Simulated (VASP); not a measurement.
# MnNi2Cl6 (Fm-3m) in VASP: further runs

MnNi2Cl6 is run at these levels: PBE, PBE+U; tasks: single point.

All numbers are computed with VASP 6.6.1; they aren't measurements. Logs are shortened: lines on timing, memory, paths and dates and some standing lists are left out, and cuts for length are marked.

## 1. The cell of the first run

Symmetry: Fm-3m, No. 225, cubic system. The conventional cell has a = 8.989 Å, b = 8.989 Å, c = 8.989 Å, α = 90.00°, β = 90.00°, γ = 90.00°. Cl (site symmetry 4mm) has 1 Mn at 2.12 Å within 2.8 Å. Within 4.2 Å of Ni (site symmetry -43m) lie 12 Cl at 3.18 Å and 4 Mn at 3.89 Å. Within 2.8 Å of Mn (site symmetry m-3m) lie 6 Cl at 2.12 Å.

## 2. Single point, PBE

Contents of INCAR:

```
ALGO = Normal ; EDIFF = 1E-6
ENCUT = 600 ; GGA = PE
GGA_COMPAT = False ; ISIF = 2
ISMEAR = -1 ; LASPH = True
LCHARG = False ; LREAL = False
LWAVE = False ; NBANDS = 48
NELM = 120 ; PREC = Accurate
SIGMA = 0.1
```

Contents of KPOINTS:

```
k-points
0
Gamma
  4 4 4
```

Contents of POSCAR:

```
MnNi2Cl6
1.0
    0.0000000000      4.4947490000      4.4947490000
    4.4947490000      0.0000000000      4.4947490000
    4.4947490000      4.4947490000      0.0000000000
Cl Ni Mn
6 2 1
Direct
    0.7640000000      0.2360000000      0.2360000000
    0.2360000000      0.7640000000      0.2360000000
    0.2360000000      0.7640000000      0.7640000000
    0.7640000000      0.2360000000      0.7640000000
    0.2360000000      0.2360000000      0.7640000000
    0.7640000000      0.7640000000      0.2360000000
    0.2500000000      0.2500000000      0.2500000000
    0.7500000000      0.7500000000      0.7500000000
    0.0000000000      0.0000000000      0.0000000000
```

Potentials or basis: VASP PAW PBE potentials, release 64 (Cl, Ni, Mn_pv).

The run is started by

```console
$ cat potpaw_PBE.64/Cl/POTCAR potpaw_PBE.64/Ni/POTCAR potpaw_PBE.64/Mn_pv/POTCAR > POTCAR
$ mpirun -np 1 vasp_std > vasp.out
```

OUTCAR:

```text
EDIFF = 1E-6
   ENCUT = 600
   GGA = PE
   ISIF = 2
   ISMEAR = -1
   LASPH = True
   LREAL = False
   NELM = 120
   PREC = Accurate

 ion  position               nearest neighbor table
   1  0.764  0.236  0.236-   9 2.12
   2  0.236  0.764  0.236-   9 2.12
   3  0.236  0.764  0.764-   9 2.12
   4  0.764  0.236  0.764-   9 2.12
   5  0.236  0.236  0.764-   9 2.12
   6  0.764  0.764  0.236-   9 2.12
   7  0.250  0.250  0.250-
   8  0.750  0.750  0.750-
   9  0.000  0.000  0.000-   1 2.12   2 2.12   3 2.12   4 2.12   5 2.12   6 2.12

  LATTYP: Found a face centered cubic cell.
 ALAT       =     8.9894980000

  Lattice vectors:

 A1 = (   0.0000000000,   4.4947490000,   4.4947490000)
 A2 = (   4.4947490000,   0.0000000000,   4.4947490000)
 A3 = (   4.4947490000,   4.4947490000,   0.0000000000)

Analysis of symmetry for initial positions (statically):
=====================================================================
 Subroutine PRICEL returns:
 Original cell was already a primitive cell.

 Routine SETGRP: Setting up the symmetry group for a
 face centered cubic supercell.

 Subroutine GETGRP returns: Found 48 space group operations
 (whereof 48 operations were pure point group operations)
 out of a pool of 48 trial point group operations.

The static configuration has the point symmetry O_h .

Analysis of symmetry for dynamics (positions and initial velocities):
=====================================================================
 Subroutine PRICEL returns:
 Original cell was already a primitive cell.

 Routine SETGRP: Setting up the symmetry group for a
 face centered cubic supercell.

 Subroutine GETGRP returns: Found 48 space group operations
 (whereof 48 operations were pure point group operations)
 out of a pool of 48 trial point group operations.

The dynamic configuration has the point symmetry O_h .

 Subroutine INISYM returns: Found 48 space group operations
 (whereof 48 operations are pure point group operations),
 and found     1 'primitive' translations

----------------------------------------------------------------------------------------

                                     Primitive cell

  volume of cell :     181.6127

  direct lattice vectors                    reciprocal lattice vectors
     0.000000000  4.494749000  4.494749000    -0.111240917  0.111240917  0.111240917
[... 89 lines left out ...]
   ISIF   =      2    stress and relaxation
   ISYM   =      2    0-nonsym 1-usesym 2-fastsym
   POTIM  = 0.5000    time-step for ionic-motion
   TEBEG  =    0.0;   TEEND  =   0.0 temperature during run
   PSTRESS=    0.0 pullay stress
   NELECT =      75.0000    total number of electrons
   NUPDOWN=      -1.0000    fix difference up-down
   EMIN   =  10.00;   EMAX   =-10.00  energy-range for DOS
   EFERMI =   0.00;   METHOD = LEGACY
   ISMEAR =    -1;   SIGMA  =   0.10  broadening in eV -4-tet -1-fermi 0-gaus
   EFERMI_NEDOS =   21; number of points for ismear=-14 and -15
   IALGO  =     38    algorithm
   IMIX   =      4    mixing-type and parameters
     AMIX     =   0.40;   BMIX     =  1.00
     AMIX_MAG =   1.60;   BMIX_MAG =  1.00
  volume/ion in A,a.u.               =      20.18       136.18
  Fermi-wavevector in a.u.,A,eV,Ry     =   1.219120  2.303803 20.221709  1.486254
  Thomas-Fermi vector in A             =   2.354383
   LORBIT       =      0    0 simple, 1 ext, 2 COOP (PROOUT), +10 PAW based schemes
   GGA     = PE    functional components
   LHFCALC =     F    Hartree Fock is set to
   AEXX    =    0.0000 exact exchange contribution
   IVDW    =     0    specifies the selected vdW correction
   LEPSILON=     F    determine dielectric tensor
   LRPA    =     F    only Hartree local field effects (RPA)
 non-spin polarized calculation
  energy-cutoff  :      600.00
  volume of cell :      181.61
 maximum number of plane-waves:      6102
 NGX is ok and might be reduce to    54
   NGX = 25   NGY = 25   NGZ = 25

 number of electron      75.0000005 magnetization

 Free energy of the ion-electron system (eV)
  ---------------------------------------------------
  ext. energy  EPLUGINS =         0.00000000
  ---------------------------------------------------
  free energy    TOTEN  =       -29.46917228 eV

  energy without entropy =      -28.78307075  energy(sigma->0) =      -29.12612151

 E-fermi :   3.3766     XC(G=0):  -9.5759

 val. band max:        3.3238478833   @ k =   0.5000   0.2500   0.0000
 cond. band min:       3.3828794115   @ k =  -0.2500   0.2500   0.0000
 fundamental gap:      0.0590315282
 Fermi energy:         3.3766038641

 k-point     1 :       0.0000    0.0000    0.0000
  band No.  band energies     occupation
      1     -45.0381      2.00000
      2     -45.0381      2.00000
      3     -45.0381      2.00000
      4     -12.8867      2.00000
      5     -11.5153      2.00000
      6     -11.5153      2.00000
[... 397 lines left out ...]
     47       9.3971      0.00000
     48       9.8818      0.00000

------------------------ aborting loop because EDIFF is reached ----------------------------------------

  FORCE on cell =-STRESS in cart. coord.  units (eV):
  Direction    XX          YY          ZZ          XY          YZ          ZX
  --------------------------------------------------------------------------------------
  -------------------------------------------------------------------------------------
  Total        6.3459108      6.3459108      6.3459108      0.0000000      0.0000000      0.0000000
  in kB       55.9832637     55.9832637     55.9832637      0.0000000      0.0000000      0.0000000
  external PRESSURE =      55.9832637 kB  Pullay stress =       0.0000000 kB

 VOLUME and BASIS-vectors are now :
 -----------------------------------------------------------------------------
  energy-cutoff  :      600.00
  volume of cell :      181.61
      direct lattice vectors                 reciprocal lattice vectors
     0.000000000  4.494749000  4.494749000    -0.111240917  0.111240917  0.111240917
     4.494749000  0.000000000  4.494749000     0.111240917 -0.111240917  0.111240917
     4.494749000  4.494749000  0.000000000     0.111240917  0.111240917 -0.111240917

 POSITION                                       TOTAL-FORCE (eV/Angst)
 -----------------------------------------------------------------------------------
      2.12152      4.49475      4.49475         1.873910      0.000000      0.000000
      4.49475      2.12152      4.49475        -0.000000      1.873910      0.000000
      6.86798      4.49475      4.49475        -1.873910      0.000000      0.000000
      4.49475      6.86798      4.49475        -0.000000     -1.873910      0.000000
      4.49475      4.49475      2.12152        -0.000000      0.000000      1.873910
      4.49475      4.49475      6.86798        -0.000000      0.000000     -1.873910
      2.24737      2.24737      2.24737         0.000000      0.000000     -0.000000
      6.74212      6.74212      6.74212        -0.000000     -0.000000      0.000000
      0.00000      0.00000      0.00000        -0.000000      0.000000     -0.000000
 -----------------------------------------------------------------------------------
    total drift:                                0.000000     -0.000000      0.000000

  FREE ENERGIE OF THE ION-ELECTRON SYSTEM (eV)
  ---------------------------------------------------
  free  energy   TOTEN  =       -29.4691722760 eV

  energy  without entropy=      -28.7830707489  energy(sigma->0) =      -29.12612151
```

OSZICAR:

```text
N       E                     dE             d eps       ncg     rms          rms(c)
DAV:   1     0.787940671960E+03    0.78794E+03   -0.37732E+04   840   0.174E+03
DAV:   2     0.785975230795E+02   -0.70934E+03   -0.67429E+03   816   0.419E+02
DAV:   3    -0.290009112166E+02   -0.10760E+03   -0.10233E+03   984   0.166E+02
[... 13 lines left out ...]
DAV:  17    -0.294691892144E+02    0.79097E-04   -0.27689E-04  1016   0.111E-01    0.968E-02
DAV:  18    -0.294691750589E+02    0.14155E-04   -0.28701E-05   856   0.321E-02    0.285E-02
DAV:  19    -0.294691802313E+02   -0.51723E-05   -0.77324E-06   744   0.204E-02    0.695E-02
DAV:  20    -0.294691722532E+02    0.79781E-05   -0.12571E-05   752   0.187E-02    0.129E-02
DAV:  21    -0.294691722760E+02   -0.22792E-07   -0.61415E-07   552   0.490E-03
   1 F= -.29469172E+02 E0= -.29126122E+02  d E =-.686102E+00
```

stdout:

```text
POSCAR found type information on POSCAR ClNiMn
 POSCAR found :  3 types and       9 ions
 scaLAPACK will be used
 LDA part: xc-table for (Slater+PW92), standard interpolation
 POSCAR, INCAR and KPOINTS ok, starting setup
 FFT: planning ... GRIDC
 FFT: planning ... GRID_SOFT
 FFT: planning ... GRID
 WAVECAR not read
 entering main loop
```

Run time: 2.6 min. Hardware: 1 thread of Intel Xeon 6975P-C (Granite Rapids), shared host; peak memory 0.45 GiB.

What came out:

```
Free energy            : -29.4692 eV
Pressure               : 5.6 GPa
Largest force          : 1.874 eV/Å
Band gap on the k mesh : zero (an odd number of electrons rules out a gap without spin polarisation)
```

Forces on the atoms (eV/Å):
```
Cl   1.874  0.000  0.000
Cl   0.000  1.874  0.000
Cl  -1.874  0.000  0.000
Cl   0.000 -1.874  0.000
Cl   0.000  0.000  1.874
Cl   0.000  0.000 -1.874
Ni   0.000  0.000  0.000
Ni   0.000  0.000  0.000
Mn   0.000  0.000  0.000
```

Caveat: the cell stands under pressure; an odd number of electrons without spin polarisation forces a metal; a magnetic or distorted state may lie lower; the run has no spin polarisation; semilocal functionals often make such compounds metallic where correlation or magnetic order opens a gap, which also shifts bond lengths. Spin polarisation is off, so any magnetic state and its effect on volume and gap are missing.

## 3. Single point, PBE+U

Contents of INCAR:

```
SYSTEM = MnNi2Cl6
  ALGO = Normal
  EDIFF = 1E-6
  ENCUT = 600
  GGA = PE
  GGA_COMPAT = .FALSE.
  ISIF = 2
  ISMEAR = -1
  LASPH = .TRUE.
  LCHARG = .FALSE.
  LDAU = .TRUE.
  LDAUJ = 0 0 0
  LDAUL = -1 -1 2
  LDAUPRINT = 1
  LDAUTYPE = 2
  LDAUU = 0 0 2
  LMAXMIX = 4
  LREAL = .FALSE.
  LWAVE = .FALSE.
  NBANDS = 48
  NELM = 200
  PREC = Accurate
  SIGMA = 0.1
```

Contents of KPOINTS:

```
k-points
0
G
  4 4 4
  0 0 0
```

POSCAR is that of step 2.

Potentials or basis: VASP PAW PBE potentials, release 64 (Cl, Ni, Mn_pv).

The run is started by

```console
$ cat potpaw_PBE.64/Cl/POTCAR potpaw_PBE.64/Ni/POTCAR potpaw_PBE.64/Mn_pv/POTCAR > POTCAR
$ mpirun -np 1 vasp_std > vasp.out
```

Run time: 2.6 min. Hardware: 1 thread of Intel Xeon 6975P-C (Granite Rapids), shared host; peak memory 0.43 GiB.

The run converged. Its results:

| Item | Value |
| --- | --- |
| Free energy | -27.0585 eV |
| Pressure | 5.7 GPa |
| Largest force | 1.939 eV/Å |
| Band gap on the k mesh | zero (an odd number of electrons rules out a gap without spin polarisation) |

Forces in eV/Å, atoms in the order of the input:
```
Cl   1.939  0.000  0.000
Cl   0.000  1.939  0.000
Cl  -1.939  0.000  0.000
Cl   0.000 -1.939  0.000
Cl   0.000  0.000  1.939
Cl   0.000  0.000 -1.939
Ni   0.000  0.000  0.000
Ni   0.000  0.000  0.000
Mn   0.000  0.000  0.000
```

Levels at points of the mesh, in eV from the Fermi level:
| k point | band 36 | band 37 | band 38 | band 39 | band 40 | band 41 |
| --- | --- | --- | --- | --- | --- | --- |
| (0.00, 0.00, 0.00) | -0.35 | -0.35 | -0.30 | -0.30 | -0.30 | 0.58 |
| (0.50, 0.00, 0.00) | -0.25 | -0.13 | -0.13 | 0.14 | 0.14 | 2.33 |
| (0.50, 0.50, 0.00) | -0.12 | -0.10 | -0.10 | 0.39 | 0.39 | 2.05 |

Eigenvalues of the final occupation matrices:
```
    site  spin  trace               eigenvalues
site 9 d     1   2.63  0.41 0.41 0.61 0.61 0.61
site 9 d     2   2.63  0.41 0.41 0.61 0.61 0.61
```

Caveat: the cell stands under pressure; an odd number of electrons without spin polarisation forces a metal; a magnetic or distorted state may lie lower; the run has no spin polarisation; U without spin polarisation on a metal has little footing.

## 4. Single point, PBE

Contents of INCAR:

```
  PREC = Accurate
  ENCUT = 600
  EDIFF = 1E-6
  ISMEAR = -1
  SIGMA = 0.1
  LREAL = False
  LASPH = True
  NELM = 120
  ALGO = Normal
  ISIF = 2
  LWAVE = False
  LCHARG = False
  GGA = PE
  NBANDS = 48
  ISYM = 0
  GGA_COMPAT = False
```

Contents of KPOINTS:

```
Automatic mesh
0
Gamma
  4 4 4
```

POSCAR is that of step 3.

The run is started by

```console
$ cat potpaw_PBE.64/Cl/POTCAR potpaw_PBE.64/Ni/POTCAR potpaw_PBE.64/Mn_pv/POTCAR > POTCAR
$ mpirun -np 1 vasp_std > vasp.out
```

Wall time 11 min (1 thread of Intel Xeon 6975P-C (Granite Rapids), shared host); peak memory 0.62 GiB.

Results (log left out):

```
Free energy            : -29.4692 eV
Pressure               : 5.6 GPa
Largest force          : 1.875 eV/Å
Band gap on the k mesh : zero (an odd number of electrons rules out a gap without spin polarisation)
```

Forces in eV/Å, atoms in the order of the input:
```
Cl   1.875  0.000  0.000
Cl   0.000  1.875  0.000
Cl  -1.875  0.000  0.000
Cl   0.000 -1.875  0.000
Cl   0.000  0.000  1.875
Cl   0.000  0.000 -1.875
Ni   0.000  0.000  0.000
Ni   0.000  0.000  0.000
Mn   0.000  0.000  0.000
```

Levels at points of the mesh, in eV from the Fermi level:
```tsv
k point	band 34	band 35	band 36	band 37	band 38	band 39	band 40	band 41	band 42	band 43
(0.00, 0.00, 0.00)	-0.38	-0.38	-0.34	-0.34	-0.29	-0.29	-0.29	0.53	0.61	2.90
(0.50, 0.00, 0.00)	-0.29	-0.25	-0.25	-0.13	-0.13	0.14	0.14	2.28	2.36	2.54
(0.00, 0.50, 0.00)	-0.29	-0.25	-0.25	-0.13	-0.13	0.14	0.14	2.28	2.36	2.54
(0.00, 0.00, 0.50)	-0.29	-0.25	-0.25	-0.13	-0.13	0.14	0.14	2.28	2.36	2.54
(0.50, 0.50, 0.50)	-0.29	-0.25	-0.25	-0.13	-0.13	0.14	0.14	2.28	2.36	2.54
(0.50, 0.50, 0.00)	-0.24	-0.14	-0.13	-0.10	-0.10	0.39	0.39	1.80	2.79	2.85
(0.00, 0.50, 0.50)	-0.24	-0.14	-0.13	-0.10	-0.10	0.39	0.39	1.80	2.79	2.85
(0.50, 0.00, 0.50)	-0.24	-0.14	-0.13	-0.10	-0.10	0.39	0.39	1.80	2.79	2.85
```

Caveat: the cell stands under pressure; an odd number of electrons without spin polarisation forces a metal; a magnetic or distorted state may lie lower; the run has no spin polarisation; semilocal functionals often make such compounds metallic where correlation or magnetic order opens a gap, which also shifts bond lengths. With open d or f shells a metallic result of PBE can be an artefact of self-interaction; +U or a hybrid may open a gap.

The gap in the log of VASP goes by the Fermi energy; the results here count the filled bands.